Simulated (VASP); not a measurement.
Runs of VASP 6.6.1 on PbS. The structure is that of space group Fm-3m (No. 225), or close to it. The cells are those of the table. 

```csv
task,level,cell,cutoff (eV),gap on the mesh (eV),pressure (GPa),relaxed volume (Å³/atom)
single point,r2SCAN,"a = 4.225 Å, angles 60.0°, 2 atoms",550,0.70,0.0,-
relaxation of cell and atoms,PBE,"relaxed from a = 4.194 Å, angles 60.0°, 2 atoms",500,(b),0.0,(a)
single point,r2SCAN+rVV10,"a = 4.201 Å, angles 60.0°, 2 atoms",550,0.60,0.1,-
relaxation of cell and atoms,r2SCAN+rVV10,"relaxed from a = 4.194 Å, angles 60.0°, 2 atoms",550,0.60,0.0,26.26
relaxation of cell and atoms,revPBE+D3(BJ),"relaxed from a = 4.194 Å, angles 60.0°, 2 atoms",500,0.40,0.0,25.85
```

Alike in all rows: potentials or basis VASP PAW PBE potentials, release 64 (Pb_d, S); no spin polarisation; k mesh 6 × 6 × 6; smearing methfessel-paxton 0.02 eV.

**Question.** Estimate the missing entries.

**Answer.** (a) 27.07; (b) 0.49.

Caveats: spin-orbit coupling is left out, which moves the levels of the heavy elements; the PAW data sets were made with another functional, which shifts forces and pressure a little (at least some runs).

A k mesh can miss the band edges, and the runs leave out spin-orbit coupling on Pb.

Run times: 5 timed runs behind this (inputs of 2 atoms) took 22 s to 7 min of wall time each (median 49 s), on one MPI rank of Intel Xeon (Emerald Rapids) or Intel Xeon 8481C. Of these: PBE cell relaxation, 22 s; revPBE+D3(BJ) cell relaxation, 33 s; r2SCAN single point, 49 s. Launch command: `mpirun -np 1 vasp_std > vasp.out`. Each time covers all that its run computed. The hosts were shared with other jobs.
